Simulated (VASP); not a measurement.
A run of VASP 6.6.1:

File INCAR:

```
SYSTEM = CaF2
PREC = Accurate
ENCUT = 600
EDIFF = 1E-6
ISMEAR = -1
SIGMA = 0.02
LREAL = .False.
LASPH = .True.
NELM = 120
ALGO = Normal
ISIF = 2
LWAVE = .False.
LCHARG = .False.
GGA = PS
NBANDS = 19
GGA_COMPAT = .False.
```

KPOINTS

```
regular mesh
0
Gamma
  8 8 8
  0 0 0
```

POSCAR

```
CaF2
1.0
    0.0000000000      2.7129189108      2.7129189108
    2.7129189108      0.0000000000      2.7129189108
    2.7129189108      2.7129189108      0.0000000000
Ca F
1 2
Direct
    0.0000000000      0.0000000000      0.0000000000
    0.2500000000      0.2500000000      0.2500000000
    0.7500000000      0.7500000000      0.7500000000
```

Potentials or basis: VASP PAW PBE potentials, release 64 (Ca_sv, F).

Launch:

```console
$ cat potpaw_PBE.64/Ca_sv/POTCAR potpaw_PBE.64/F/POTCAR > POTCAR
$ mpirun -np 1 vasp_std > vasp.out
```

Hardware: 1 thread of Intel(R) Xeon(R) 6975P-C (Granite Rapids) (shared host).

**Question.** How long does it take, and how much memory?

**Answer.** Wall time 9.8 s on 1 thread of Intel(R) Xeon(R) 6975P-C (Granite Rapids), on a shared host, peak memory 0.18 GiB. Counts: scf iterations 13, k points 29.
